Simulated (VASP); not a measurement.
# W in VASP: single point with PBE

Aim: the single point of W with PBE.

Everything below comes from runs of VASP 6.6.1. Logs are shortened: lines on timing, memory, paths and dates and some standing lists are left out, and cuts for length are marked.

### Step 1. The cell of the first run

The cell holds a slab with vacuum, 4 atoms: a = 2.737 Å, b = 2.737 Å, c = 28.210 Å, α = 90.00°, β = 90.00°, γ = 109.47°.

### Step 2. Single point, PBE

The input, INCAR:

```
SYSTEM = W
PREC     = Accurate       ! precision mode
ENCUT    = 400            ! plane-wave cutoff, eV
EDIFF    = 1E-6           ! SCF threshold, eV
ISMEAR   = 1              ! smearing method
SIGMA    = 0.1            ! smearing width, eV
LREAL    = .FALSE.        ! projectors in reciprocal space
LASPH    = .TRUE.         ! aspherical terms in the spheres
NELM     = 120            ! most SCF steps
ALGO     = Normal         ! electronic algorithm
ISIF     = 2              ! what is computed and relaxed
LWAVE    = .FALSE.        ! write WAVECAR
LCHARG   = .FALSE.        ! write CHGCAR
LDIPOL   = .TRUE.       
IDIPOL   = 3            
DIPOL    = 0.5 0.5 0.647
GGA      = PE             ! functional
NBANDS   = 36             ! bands
GGA_COMPAT= .FALSE.      
NELMDL   = -8
```

The input, KPOINTS:

```
regular mesh
0
G
  14 14 1
  0 0 0
```

The input, POSCAR:

```
W
1.0
    2.7370400956      0.0000000045      0.0000000000
   -0.9123467280      2.5805061389      0.0000000000
    0.0000000000      0.0000000000     28.2095976930
W
4
Direct
   -0.0001178723      1.0001178723      0.5267455923
    0.4998818230      0.5001181770      0.6069608971
    0.0008729648      0.9991270352      0.6874684024
    0.5007116958      0.4992883042      0.7649274785
```

Potentials or basis: VASP PAW PBE potentials, release 64 (W_sv).

The run is started by

```sh
$ cat potpaw_PBE.64/W_sv/POTCAR > POTCAR
$ mpirun -np 1 vasp_std > vasp.out
```

OUTCAR:

```text
SYSTEM = W
   PREC = Accurate
   ENCUT = 400
   EDIFF = 1E-6
   ISMEAR = 1
   LREAL = .FALSE.
   LASPH = .TRUE.
   NELM = 120
   ISIF = 2
   GGA = PE
   NELMDL = -8

 ion  position               nearest neighbor table
   1  1.000  0.000  0.527-   2 2.76   2 2.76   2 3.18   2 3.18
   2  0.500  0.500  0.607-   1 2.76   1 2.76   3 2.77   3 2.77   1 3.18   1 3.18   3 3.18   3 3.19

   3  0.001  0.999  0.687-   4 2.70   4 2.70   2 2.77   2 2.77   4 3.13   4 3.13   2 3.18   2 3.19

   4  0.501  0.499  0.765-   3 2.70   3 2.70   3 3.13   3 3.13

  LATTYP: Found a base centered orthorhombic cell.
 ALAT       =     3.1604616501
 B/A-ratio  =     1.4142135770
 C/A-ratio  =     8.9257838936

  Lattice vectors:

 A1 = (   2.7370400956,   0.0000000045,   0.0000000000)
 A2 = (  -0.9123467280,   2.5805061389,   0.0000000000)
 A3 = (   0.0000000000,   0.0000000000,  28.2095976930)

Analysis of symmetry for initial positions (statically):
=====================================================================
 Subroutine PRICEL returns:
 Original cell was already a primitive cell.

 Routine SETGRP: Setting up the symmetry group for a
 base centered orthorhombic supercell.

 Subroutine GETGRP returns: Found  2 space group operations
 (whereof  2 operations were pure point group operations)
 out of a pool of  8 trial point group operations.

The static configuration has the point symmetry C_1h.

Analysis of symmetry for dynamics (positions and initial velocities):
=====================================================================
 Subroutine PRICEL returns:
 Original cell was already a primitive cell.

 Routine SETGRP: Setting up the symmetry group for a
 base centered orthorhombic supercell.

 Subroutine GETGRP returns: Found  2 space group operations
 (whereof  2 operations were pure point group operations)
 out of a pool of  8 trial point group operations.

The dynamic configuration has the point symmetry C_1h.

 Subroutine INISYM returns: Found  2 space group operations
 (whereof  2 operations are pure point group operations),
 and found     1 'primitive' translations

----------------------------------------------------------------------------------------

                                     Primitive cell

  volume of cell :     199.2429

[... 96 lines left out ...]
   IBRION =     -1    ionic relax: 0-MD 1-quasi-New 2-CG
   NFREE  =      0    steps in history (QN), initial steepest desc. (CG)
   ISIF   =      2    stress and relaxation
   ISYM   =      2    0-nonsym 1-usesym 2-fastsym
   POTIM  = 0.5000    time-step for ionic-motion
   TEBEG  =    0.0;   TEEND  =   0.0 temperature during run
   PSTRESS=    0.0 pullay stress
   NELECT =      56.0000    total number of electrons
   NUPDOWN=      -1.0000    fix difference up-down
   EMIN   =  10.00;   EMAX   =-10.00  energy-range for DOS
   EFERMI =   0.00;   METHOD = LEGACY
   ISMEAR =     1;   SIGMA  =   0.10  broadening in eV -4-tet -1-fermi 0-gaus
   EFERMI_NEDOS =   21; number of points for ismear=-14 and -15
   IALGO  =     38    algorithm
   IMIX   =      4    mixing-type and parameters
     AMIX     =   0.40;   BMIX     =  1.00
     AMIX_MAG =   1.60;   BMIX_MAG =  1.00
  volume/ion in A,a.u.               =      49.81       336.14
  Fermi-wavevector in a.u.,A,eV,Ry     =   1.072366  2.026479 15.646287  1.149970
  Thomas-Fermi vector in A             =   2.208134
   LORBIT       =      0    0 simple, 1 ext, 2 COOP (PROOUT), +10 PAW based schemes
   GGA     = PE    functional components
   LHFCALC =     F    Hartree Fock is set to
   AEXX    =    0.0000 exact exchange contribution
   IVDW    =     0    specifies the selected vdW correction
   LEPSILON=     F    determine dielectric tensor
   LRPA    =     F    only Hartree local field effects (RPA)
 non-spin polarized calculation
 Methfessel and Paxton  Order N= 1 SIGMA  =   0.10
  energy-cutoff  :      400.00
  volume of cell :      199.24
 maximum number of plane-waves:      3711
 NGX is ok and might be reduce to    18

 dipolmoment           0.000000      0.000000      0.165285 electrons x Angstroem

 number of electron      56.0000005 magnetization

 dipolmoment           0.000000      0.000000     -0.004277 electrons x Angstroem

 Free energy of the ion-electron system (eV)
  ---------------------------------------------------
  ext. energy  EPLUGINS =         0.00000000
  ---------------------------------------------------
  free energy    TOTEN  =       -48.91718498 eV

  energy without entropy =      -48.91869028  energy(sigma->0) =      -48.91768675

 E-fermi :   0.4205     XC(G=0):  -5.1408

 val. band max:        0.4193222054   @ k =  -0.2143   0.2143   0.0000
 cond. band min:       0.4237290036   @ k =  -0.2143   0.0714   0.0000
 fundamental gap:      0.0044067983
 Fermi energy:         0.4204818173

 k-point     1 :       0.0000    0.0000    0.0000
  band No.  band energies     occupation
      1     -73.8811      2.00000
      2     -73.8200      2.00000
      3     -73.6769      2.00000
      4     -73.6433      2.00000
      5     -38.5842      2.00000
      6     -38.2736      2.00000
[... 925 lines left out ...]
     35       3.4319      0.00000
     36       3.4647      0.00000

 [... further k-points ...]

------------------------ aborting loop because EDIFF is reached ----------------------------------------

 vacuum level on the upper side and lower side of the slab       (xc-potential included)        -0.142        -0.031

  FORCE on cell =-STRESS in cart. coord.  units (eV):
  Direction    XX          YY          ZZ          XY          YZ          ZX
  --------------------------------------------------------------------------------------
  -------------------------------------------------------------------------------------
  Total       -2.3435492     -3.0074193     -1.2978569     -0.9388541      0.0140518     -0.0198722
  in kB      -18.8452416    -24.1836372    -10.4364898     -7.5496311      0.1129949     -0.1597991
  external PRESSURE =     -17.8217895 kB  Pullay stress =       0.0000000 kB

 VOLUME and BASIS-vectors are now :
 -----------------------------------------------------------------------------
  energy-cutoff  :      400.00
  volume of cell :      199.24
      direct lattice vectors                 reciprocal lattice vectors
     2.737040096  0.000000004  0.000000000     0.365358184  0.129173629  0.000000000
    -0.912346728  2.580506139  0.000000000    -0.000000001  0.387520876  0.000000000
     0.000000000  0.000000000 28.209597693     0.000000000  0.000000000  0.035448928

 POSITION                                       TOTAL-FORCE (eV/Angst)
 -----------------------------------------------------------------------------------
      2.73661      0.00030     14.85928        -0.000531      0.000376      0.594937
      0.91192      1.29056     17.12212         0.012393     -0.008763     -0.588513
     -0.90916      2.57825     19.39321        -0.014542      0.010283     -0.059929
      0.91494      1.28842     21.57830         0.002680     -0.001895      0.053504
 -----------------------------------------------------------------------------------
    total drift:                               -0.000043      0.000031     -0.000144

  FREE ENERGIE OF THE ION-ELECTRON SYSTEM (eV)
  ---------------------------------------------------
  free  energy   TOTEN  =       -48.9171849846 eV

  energy  without entropy=      -48.9186902799  energy(sigma->0) =      -48.91768675

 vacuum level on the upper side and lower side of the slab         5.102         5.213
```

OSZICAR:

```text
N       E                     dE             d eps       ncg     rms          rms(c)
DAV:   1     0.584565174667E+03    0.58457E+03   -0.32494E+04  5096   0.122E+03
DAV:   2    -0.294095673863E+02   -0.61397E+03   -0.60486E+03  4840   0.419E+02
DAV:   3    -0.510686922243E+02   -0.21659E+02   -0.21068E+02  4928   0.848E+01
[... 21 lines left out ...]
DAV:  25    -0.489171696514E+02   -0.24414E-04   -0.99793E-07  2916   0.389E-03    0.130E-03
DAV:  26    -0.489171790748E+02   -0.94235E-05   -0.27719E-07  2720   0.167E-03    0.512E-04
DAV:  27    -0.489171835049E+02   -0.44301E-05   -0.11854E-07  2480   0.128E-03    0.267E-04
DAV:  28    -0.489171845875E+02   -0.10826E-05   -0.26086E-08  2332   0.723E-04    0.184E-04
DAV:  29    -0.489171849846E+02   -0.39708E-06   -0.91600E-09  2292   0.371E-04
   1 F= -.48917185E+02 E0= -.48917687E+02  d E =0.150530E-02
```

Wall time 8.2 min (1 thread of Intel Xeon 8481C, shared host); peak memory 0.35 GiB.

Results:

```yaml
Free_energy: -48.9172 eV
Largest_force: 0.595 eV/Å
Band_gap_on_the_k_mesh: zero (bands 28 and 29 overlap by 1.93 eV)
```

Forces on the atoms (eV/Å):
```
W   -0.001  0.000  0.595
W    0.012 -0.009 -0.589
W   -0.015  0.010 -0.060
W    0.003 -0.002  0.054
```

Caveat: spin-orbit coupling is left out, which moves the levels of the heavy elements.
